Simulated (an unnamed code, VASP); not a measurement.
## One calculation of AlRu, two programs

File INCAR:

```
PREC = Accurate
ENCUT = 520
EDIFF = 1E-6
ISMEAR = 0
SIGMA = 0.15
LREAL = False
LASPH = True
NELM = 100
ALGO = Fast
ISIF = 2
LWAVE = False
LCHARG = False
GGA = PS
NBANDS = 25
```

The input KPOINTS:

```
regular mesh
0
Gamma
  18 18 18
```

The input POSCAR:

```
AlRu
1.0
   -2.9764078218      0.0000000000     -2.9764078218
    0.0000000000     -2.9764078218     -2.9764078218
   -2.9764078218     -2.9764078218      0.0000000000
Al Ru
2 2
Direct
   -0.0125990799      0.0125990799      0.0125990799
    0.5125990799      0.4874009201      0.4874009201
    0.2500000000      0.2500000000      0.2500000000
    0.7500000000      0.7500000000      0.7500000000
```

Input for the unnamed code:

```yaml
crystal:
  lattice:
    - [-2.9764078218, 0.0, -2.9764078218]
    - [0.0, -2.9764078218, -2.9764078218]
    - [-2.9764078218, -2.9764078218, 0.0]
  atoms:
    - { symbol: Al, position: [-0.0125990799, 0.0125990799, 0.0125990799] }
    - { symbol: Al, position: [0.5125990799, 0.4874009201, 0.4874009201] }
    - { symbol: Ru, position: [0.25, 0.25, 0.25] }
    - { symbol: Ru, position: [0.75, 0.75, 0.75] }
basis:
  ecutwfc: 420
kpoints:
  mp_grid: { grid: [18, 18, 18] }
hamiltonian:
  xc: pbesol
scf:
  occupations: { method: gaussian, width: 0.15 }
output:
  forces: true
  stress: true
  eigenvalues: true
```

Change from the starting cell: mode 10 (344.1 1/cm) frozen in, largest displacement +0.075 Å.

Alike in both runs: task single point; functional PBEsol; k mesh 18 × 18 × 18; occupations gaussian, width 0.15 eV; no spin polarisation.

|  | VASP | unnamed code |
| --- | --- | --- |
| version | VASP 6.6.1 | unnamed code |
| potentials or method | VASP PAW PBE potentials, release 64 (Al, Ru_pv) | scalar-relativistic, plane waves, PAW |
| plane-wave cutoff (eV) | 520 | 420 |
| valence electrons in the cell | 34 | 38 |

|  | VASP | unnamed code | unnamed code less VASP |
| --- | --- | --- | --- |
| gap on the k mesh at the Fermi level (eV) | none | none | - |
| pressure (GPa) | 0.6 | 0.5 | -0.10 |
| traceless stress, the component that is largest in VASP (GPa) | 0.11 | 0.11 | 0.000 |
| rms of the force components (eV/Å) | 0.367 | 0.365 | -0.0014 |

VASP's potentials were made for PBE, not for PBEsol. Atom by atom the forces differ by 0.001 eV/Å (rms over components). A gap of «none» marks a metal or a gap that the smearing closes. VASP's potentials hold 34 valence electrons a cell and the unnamed code's 38, so a difference there can come from the potentials and not from the codes.

How long it took:

- unnamed code: 12 s of wall time on 2 threads of an Intel Xeon Platinum 8259CL (Skylake/Cascade Lake), started by `dft run input.yaml --threads 2 --pin off --max-ram 5120MiB --backend cpu --events-out ev --progress --plain --runs-dir out`.

Each run was timed once on a shared host, so it is rough. A run may also have computed things that aren't shown. The unnamed code was a development build.
